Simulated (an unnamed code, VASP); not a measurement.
## One calculation of SiGeO4, two programs

Contents of INCAR:

```
PREC = Accurate
ENCUT = 600
EDIFF = 1E-7
ISMEAR = 0
SIGMA = 0.01
LREAL = F
LASPH = T
NELM = 120
ALGO = Normal
ISIF = 3
LWAVE = F
LCHARG = F
GGA = PE
IBRION = 2
NSW = 80
EDIFFG = -0.001
GGA_COMPAT = F
NELMIN = 4
```

File KPOINTS:

```
regular mesh
0
Gamma
  6 6 8
```

Contents of POSCAR:

```
SiGeO4
1.0
    3.0642732930     -3.1014609760      0.0000000000
    3.0642732930      3.1014609760      0.0000000000
    0.0000000000      0.0000000000      2.7984525287
Si Ge O
1 1 4
Direct
    0.5000000000      0.5000000000      0.5000000000
    0.0000000000      0.0000000000      0.0000000000
    0.6846658998      0.3153341002      0.0000000000
    0.2027643218      0.2027643218      0.5000000000
    0.3153341002      0.6846658998      0.0000000000
    0.7972356782      0.7972356782      0.5000000000
```

Input for the unnamed code:

```yaml
crystal:
  lattice:
    - [3.064273293, -3.101460976, 0.0]
    - [3.064273293, 3.101460976, 0.0]
    - [0.0, 0.0, 2.7984525287]
  atoms:
    - { symbol: Si, position: [0.5, 0.5, 0.5] }
    - { symbol: Ge, position: [0.0, 0.0, 0.0] }
    - { symbol: O, position: [0.6846658998, 0.3153341002, 0.0] }
    - { symbol: O, position: [0.2027643218, 0.2027643218, 0.5] }
    - { symbol: O, position: [0.3153341002, 0.6846658998, 0.0] }
    - { symbol: O, position: [0.7972356782, 0.7972356782, 0.5] }
basis:
  ecutwfc: 420
kpoints:
  mp_grid: { grid: [6, 6, 8] }
hamiltonian:
  xc: pbe
scf:
  occupations: { method: fixed }
output:
  forces: true
  stress: true
  eigenvalues: true
relax:
  adjacent_minimum: "off"
  f_tol: 0.001
  max_steps: 60
  cell: { stress_tol: 0.01 }
```

Alike in both runs: task relaxation of cell and atoms; functional PBE; k mesh 6 × 6 × 8; no spin polarisation.

|  | VASP | unnamed code |
| --- | --- | --- |
| version | VASP 6.6.1 | unnamed code |
| potentials or method | VASP PAW PBE potentials, release 64 (Si, Ge_d, O) | scalar-relativistic, plane waves, PAW |
| plane-wave cutoff (eV) | 600 | 420 |
| occupations | gaussian, width 0.01 eV | fixed |
| valence electrons in the cell | 42 | 42 |

```tsv
	VASP	unnamed code	unnamed code less VASP
gap on the k mesh at the Fermi level, each at its own relaxed structure (eV)	2.71	2.72	+0.002
relaxed volume (Å³/atom)	8.85	8.87	+0.011
relaxed length of the cell vector where the two differ most in proportion (Å)	4.356	4.360	+0.0042
```

How long it took:

|  | unnamed code | VASP |
| --- | --- | --- |
| wall time | 30 s | not given |
| run on | 1 thread | 1 core |
| processor | Intel Xeon at 2.7 GHz | virtual AMD Turin |
| launch command | `dft run input.yaml --threads 1 --pin off --max-ram 2560MiB --backend cpu --events-out ev --progress --plain --runs-dir out` | `mpirun -np 1 vasp_std > vasp.out` |

Each time is that of a single run on a shared host, so it is rough. The unnamed code's time covers its whole relaxation, of 7 steps. The unnamed code was a development build.
